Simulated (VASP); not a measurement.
# SrB in VASP: further runs

Runs on SrB. Level: PBE. Tasks: single point, relaxation of cell and atoms.

All numbers are computed with VASP 6.6.1; they aren't measurements. Logs are shortened: lines on timing, memory, paths and dates and some standing lists are left out, and cuts for length are marked.

### Step 1. The cell of the first run

The typed cell holds 2 atoms: a = 3.510 Å, b = 3.510 Å, c = 3.510 Å, α = 90.00°, β = 90.00°, γ = 90.00°.

The cell was generated, and may not be a known phase.

### Step 2. Single point, PBE

Input file INCAR:

```
ALGO     = Normal         # electronic algorithm
EDIFF    = 1E-7           # SCF threshold, eV
ENCUT    = 520            # plane-wave cutoff, eV
GGA      = PE             # functional
ISIF     = 2              # what is computed and relaxed
ISMEAR   = 0              # smearing method
LASPH    = T              # aspherical terms in the spheres
LCHARG   = F              # write CHGCAR
LREAL    = F              # projectors in reciprocal space
LWAVE    = F              # write WAVECAR
NBANDS   = 14             # bands
NELM     = 60             # most SCF steps
PREC     = Accurate       # precision mode
SIGMA    = 0.1            # smearing width, eV
```

Input file KPOINTS:

```
k-points
0
Gamma
  6 6 6
```

Input file POSCAR:

```
SrB
1.0
    3.5101601213      0.0000000000      0.0000000000
    0.0000000000      3.5101601213      0.0000000000
    0.0000000000      0.0000000000      3.5104022579
Sr B
1 1
Direct
    0.5000000000      0.5000000000      0.5000000000
    0.0000000000      0.0000000000      0.0000000000
```

Potentials or basis: VASP PAW PBE potentials, release 64 (Sr_sv, B).

Command:

```sh
cat potpaw_PBE.64/Sr_sv/POTCAR potpaw_PBE.64/B/POTCAR > POTCAR
mpirun -np 1 vasp_std > vasp.out
```

OUTCAR:

```text
EDIFF = 1E-7
   ENCUT = 520
   GGA = PE
   ISIF = 2
   ISMEAR = 0
   LASPH = T
   LREAL = F
   NELM = 60
   PREC = Accurate

 ion  position               nearest neighbor table
   1  0.500  0.500  0.500-   2 3.04   2 3.04   2 3.04   2 3.04   2 3.04   2 3.04   2 3.04   2 3.04

   2  0.000  0.000  0.000-   1 3.04   1 3.04   1 3.04   1 3.04   1 3.04   1 3.04   1 3.04   1 3.04

  LATTYP: Found a simple tetragonal cell.
 ALAT       =     3.5101601213
 C/A-ratio  =     1.0000689816

  Lattice vectors:

 A1 = (   3.5101601213,   0.0000000000,   0.0000000000)
 A2 = (   0.0000000000,   3.5101601213,   0.0000000000)
 A3 = (   0.0000000000,   0.0000000000,   3.5104022579)

Analysis of symmetry for initial positions (statically):
=====================================================================
 Subroutine PRICEL returns:
 Original cell was already a primitive cell.

 Routine SETGRP: Setting up the symmetry group for a
 simple tetragonal supercell.

 Subroutine GETGRP returns: Found 16 space group operations
 (whereof 16 operations were pure point group operations)
 out of a pool of 16 trial point group operations.

The static configuration has the point symmetry D_4h.

Analysis of symmetry for dynamics (positions and initial velocities):
=====================================================================
 Subroutine PRICEL returns:
 Original cell was already a primitive cell.

 Routine SETGRP: Setting up the symmetry group for a
 simple tetragonal supercell.

 Subroutine GETGRP returns: Found 16 space group operations
 (whereof 16 operations were pure point group operations)
 out of a pool of 16 trial point group operations.

The dynamic configuration has the point symmetry D_4h.

 Subroutine INISYM returns: Found 16 space group operations
 (whereof 16 operations are pure point group operations),
 and found     1 'primitive' translations

----------------------------------------------------------------------------------------

                                     Primitive cell

  volume of cell :      43.2525

  direct lattice vectors                    reciprocal lattice vectors
     3.510160121  0.000000000  0.000000000     0.284887289  0.000000000  0.000000000
     0.000000000  3.510160121  0.000000000     0.000000000  0.284887289  0.000000000
     0.000000000  0.000000000  3.510402258     0.000000000  0.000000000  0.284867638

  length of vectors
     3.510160121  3.510160121  3.510402258     0.284887289  0.284887289  0.284867638
[... 91 lines left out ...]
   PSTRESS=    0.0 pullay stress
   NELECT =      13.0000    total number of electrons
   NUPDOWN=      -1.0000    fix difference up-down
   EMIN   =  10.00;   EMAX   =-10.00  energy-range for DOS
   EFERMI =   0.00;   METHOD = LEGACY
   ISMEAR =     0;   SIGMA  =   0.10  broadening in eV -4-tet -1-fermi 0-gaus
   EFERMI_NEDOS =   21; number of points for ismear=-14 and -15
   IALGO  =     38    algorithm
   IMIX   =      4    mixing-type and parameters
     AMIX     =   0.40;   BMIX     =  1.00
     AMIX_MAG =   1.60;   BMIX_MAG =  1.00
  volume/ion in A,a.u.               =      21.63       145.94
  Fermi-wavevector in a.u.,A,eV,Ry     =   1.096610  2.072293 16.361746  1.202554
  Thomas-Fermi vector in A             =   2.232956
   LORBIT       =      0    0 simple, 1 ext, 2 COOP (PROOUT), +10 PAW based schemes
   GGA     = PE    functional components
   LHFCALC =     F    Hartree Fock is set to
   AEXX    =    0.0000 exact exchange contribution
   IVDW    =     0    specifies the selected vdW correction
   LEPSILON=     F    determine dielectric tensor
   LRPA    =     F    only Hartree local field effects (RPA)
 non-spin polarized calculation
 Gauss-broadening in eV      SIGMA  =   0.10
  energy-cutoff  :      520.00
  volume of cell :       43.25
 maximum number of plane-waves:      1189
 NGX is ok and might be reduce to    28

 number of electron      12.9999999 magnetization

 Free energy of the ion-electron system (eV)
  ---------------------------------------------------
  ext. energy  EPLUGINS =         0.00000000
  ---------------------------------------------------
  free energy    TOTEN  =        -6.46576227 eV

  energy without entropy =       -6.45584076  energy(sigma->0) =       -6.46080152

 E-fermi :   2.9405     XC(G=0):  -9.4914

 val. band max:        2.9402648356   @ k =   0.5000   0.1667   0.1667
 cond. band min:       2.9404722245   @ k =   0.1667   0.1667   0.5000
 fundamental gap:      0.0002073889
 Fermi energy:         2.9404642261

 k-point     1 :       0.0000    0.0000    0.0000
  band No.  band energies     occupation
      1     -32.0345      2.00000
      2     -13.7962      2.00000
      3     -13.7961      2.00000
      4     -13.7961      2.00000
      5      -4.3527      2.00000
      6       4.3960      0.00000
      7       4.3961      0.00000
      8       4.9915      0.00000
      9       4.9922      0.00000
     10       4.9922      0.00000
     11       9.5056      0.00000
     12      10.0751      0.00000
     13      10.0751      0.00000
     14      10.0757      0.00000
[... 377 lines left out ...]
      1     -31.9320      2.00000
      2     -14.4263      2.00000
      3     -14.2300      2.00000
      4     -13.6737      2.00000
      5      -2.4722      2.00000
      6       1.6083      2.00000
      7       2.6892      1.99962
      8       5.0176      0.00000
      9       5.5370      0.00000
     10       8.3010      0.00000
     11       8.7893      0.00000
     12       8.9752      0.00000
     13      10.4510      0.00000
     14      12.9382      0.00000

 [... further k-points ...]

------------------------ aborting loop because EDIFF is reached ----------------------------------------

  FORCE on cell =-STRESS in cart. coord.  units (eV):
  Direction    XX          YY          ZZ          XY          YZ          ZX
  --------------------------------------------------------------------------------------
  -------------------------------------------------------------------------------------
  Total        0.0417580      0.0417580      0.0407290      0.0000000      0.0000000      0.0000000
  in kB        1.5468203      1.5468203      1.5087027      0.0000000      0.0000000      0.0000000
  external PRESSURE =       1.5341144 kB  Pullay stress =       0.0000000 kB

 VOLUME and BASIS-vectors are now :
 -----------------------------------------------------------------------------
  energy-cutoff  :      520.00
  volume of cell :       43.25
      direct lattice vectors                 reciprocal lattice vectors
     3.510160121  0.000000000  0.000000000     0.284887289  0.000000000  0.000000000
     0.000000000  3.510160121  0.000000000     0.000000000  0.284887289  0.000000000
     0.000000000  0.000000000  3.510402258     0.000000000  0.000000000  0.284867638

 POSITION                                       TOTAL-FORCE (eV/Angst)
 -----------------------------------------------------------------------------------
      1.75508      1.75508      1.75520         0.000000      0.000000      0.000000
      0.00000      0.00000      0.00000         0.000000      0.000000      0.000000
 -----------------------------------------------------------------------------------
    total drift:                                0.000000      0.000000      0.000000

  FREE ENERGIE OF THE ION-ELECTRON SYSTEM (eV)
  ---------------------------------------------------
  free  energy   TOTEN  =        -6.4657622735 eV

  energy  without entropy=       -6.4558407591  energy(sigma->0) =       -6.46080152
```

It took 9.1 s on 1 thread of Intel Xeon 6975P-C (Granite Rapids), shared host; peak memory 0.17 GiB.

What came out:

```
Free energy            : -6.4658 eV
Pressure               : 0.2 GPa
Band gap on the k mesh : zero (an odd number of electrons rules out a gap without spin polarisation)
```

Levels at points of the mesh, in eV from the Fermi level:
```csv
k point,band 4,band 5,band 6,band 7,band 8,band 9,band 10,band 11
"(0.00, 0.00, 0.00)",-16.74,-7.29,1.46,1.46,2.05,2.05,2.05,6.57
"(0.50, 0.00, 0.00)",-16.66,-5.27,-2.84,1.13,1.13,2.52,7.32,7.60
"(0.50, 0.50, 0.00)",-16.60,-5.48,-0.54,-0.54,1.89,2.67,4.90,4.90
"(0.00, 0.00, 0.50)",-16.66,-5.27,-2.84,1.13,1.13,2.52,7.32,7.60
"(0.50, 0.00, 0.50)",-16.60,-5.48,-0.54,-0.54,1.89,2.67,4.90,4.90
"(0.50, 0.50, 0.50)",-17.21,-3.79,-2.00,-2.00,-2.00,7.44,7.44,7.44
```

Caveat: an odd number of electrons without spin polarisation forces a metal; a magnetic or distorted state may lie lower.

### Step 3. Single point, PBE

Input file INCAR:

```
  ALGO = Normal
  EDIFF = 1E-7
  ENCUT = 520
  GGA = PE
  ISIF = 2
  ISMEAR = 0
  LASPH = T
  LCHARG = F
  LREAL = F
  LWAVE = F
  NBANDS = 21
  NELM = 80
  PREC = Accurate
  SIGMA = 0.1
```

Input file KPOINTS:

```
k-points
0
Gamma
  4 4 4
```

Input file POSCAR:

```
SrB
1.0
    4.8797591778      0.0000000000      0.0000000000
    0.0000000000      4.8797591778      0.0000000000
    0.0000000000      0.0000000000      3.5630977092
Sr B
2 2
Direct
    0.0000000000      0.5000000000      0.4997031592
    0.5000000000      0.0000000000      0.5002968408
    0.5000000000      0.5000000000      0.0000000000
    0.0000000000      0.0000000000      0.0000000000
```

Potentials or basis: VASP PAW PBE potentials, release 64 (Sr_sv, B).

Command:

```sh
cat potpaw_PBE.64/Sr_sv/POTCAR potpaw_PBE.64/B/POTCAR > POTCAR
mpirun -np 1 vasp_std > vasp.out
```

Run time: 12 s. Hardware: 1 thread of Intel Xeon 6975P-C (Granite Rapids), shared host; peak memory 0.19 GiB.

It converged, with:

- Free energy: -12.9080 eV
- Pressure: 0.3 GPa
- Band gap on the k mesh: zero (bands 13 and 14 overlap by 3.47 eV)

Stress tensor (GPa, compression positive):
```
0.36 0.00 0.00
0.00 0.36 0.00
0.00 0.00 0.18
```

Levels at points of the mesh, in eV from the Fermi level:
| k point | band 11 | band 12 | band 13 | band 14 | band 15 | band 16 |
| --- | --- | --- | --- | --- | --- | --- |
| (0.00, 0.00, 0.00) | -0.30 | -0.30 | 1.65 | 1.72 | 2.07 | 2.27 |
| (0.50, 0.00, 0.00) | -0.57 | -0.57 | 0.28 | 0.28 | 1.66 | 1.66 |
| (0.50, 0.50, 0.00) | -2.63 | -2.63 | 1.07 | 1.07 | 1.53 | 1.53 |
| (0.00, 0.00, 0.50) | -2.66 | -1.83 | -1.82 | -1.82 | 1.46 | 1.46 |
| (0.50, 0.00, 0.50) | -1.29 | -1.29 | -0.58 | -0.58 | 1.32 | 1.32 |
| (0.50, 0.50, 0.50) | -0.40 | -0.40 | -0.24 | -0.24 | 2.12 | 2.12 |

Caveat: the k points lie up to 0.44 Å⁻¹ apart, too coarse for converged energies and pressures of a metal.

### Step 4. Relaxation of cell and atoms, PBE

This run uses another cell than the first one, of 21.21 Å³/atom.

Input file INCAR:

```
PREC = Accurate
ENCUT = 600
EDIFF = 1E-7
ISMEAR = 0
SIGMA = 0.1
LREAL = F
LASPH = T
NELM = 100
ALGO = Normal
ISIF = 3
LWAVE = F
LCHARG = F
GGA = PE
IBRION = 2
NSW = 90
EDIFFG = -0.04
```

Input file KPOINTS:

```
Automatic mesh
0
Gamma
  6 6 6
```

Input file POSCAR:

```
SrB
1.0
    3.4505108052      0.0000000000      0.0000000000
    0.0000000000      3.4505108052      0.0000000000
    0.0000000000      0.0000000000      3.5630977092
Sr B
1 1
Direct
    0.5000000000      0.5000000000      0.5000000000
    0.0000000000      0.0000000000      0.0000000000
```

Command:

```sh
cat potpaw_PBE.64/Sr_sv/POTCAR potpaw_PBE.64/B/POTCAR > POTCAR
mpirun -np 1 vasp_std > vasp.out
```

Wall time 28 s (1 thread of Intel Xeon 6975P-C (Granite Rapids), shared host); peak memory 0.17 GiB.

It converged, with:

```
Free energy                           : -6.4659 eV
Relaxed volume                        : 21.73 Å³/atom
Relaxed cell                          : a = 3.516 Å, b = 3.516 Å, c = 3.515 Å, α = 90.00°, β = 90.00°, γ = 90.00°
Space group after relaxing (to 0.1 Å) : Pm-3m (No. 221)
Energy gained by relaxing             : 3.8 meV/atom
Ionic steps                           : 5
Pressure after relaxing               : -0.1 GPa
Band gap on the k mesh                : zero (an odd number of electrons rules out a gap without spin polarisation)
```

Step by step:
| step | energy change (eV) | largest force (eV/Å) | pressure (GPa) | volume (Å³) |
| --- | --- | --- | --- | --- |
| 1 | 0.0000 | 0.0000 | 1.03 | 42.42 |
| 2 | -0.0053 | 0.0000 | 0.15 | 43.27 |
| 3 | -0.0060 | 0.0000 | -0.30 | 43.72 |
| 4 | -0.0071 | 0.0000 | -0.19 | 43.61 |
| 5 | -0.0076 | 0.0000 | -0.05 | 43.47 |

Final structure:
```
CELL_PARAMETERS angstrom
3.51637 0.00000 0.00000
0.00000 3.51637 0.00000
0.00000 0.00000 3.51546
ATOMIC_POSITIONS crystal
Sr 0.50000 0.50000 0.50000
B 0.00000 0.00000 0.00000
```

Levels at points of the mesh, in eV from the Fermi level:
| k point | band 4 | band 5 | band 6 | band 7 | band 8 | band 9 |
| --- | --- | --- | --- | --- | --- | --- |
| (0.00, 0.00, 0.00) | -16.75 | -7.28 | 1.46 | 1.46 | 2.04 | 2.04 |
| (0.50, 0.00, 0.00) | -16.68 | -5.27 | -2.83 | 1.12 | 1.13 | 2.51 |
| (0.50, 0.50, 0.00) | -16.62 | -5.47 | -0.55 | -0.55 | 1.88 | 2.66 |
| (0.00, 0.00, 0.50) | -16.68 | -5.27 | -2.83 | 1.12 | 1.12 | 2.51 |
| (0.50, 0.00, 0.50) | -16.62 | -5.47 | -0.55 | -0.55 | 1.88 | 2.66 |
| (0.50, 0.50, 0.50) | -17.22 | -3.80 | -1.98 | -1.98 | -1.98 | 7.40 |

Caveat: an odd number of electrons without spin polarisation forces a metal; a magnetic or distorted state may lie lower.

(Continued in part 2 of 2.)

The gap in the log of VASP goes by the Fermi energy; the results here count the filled bands.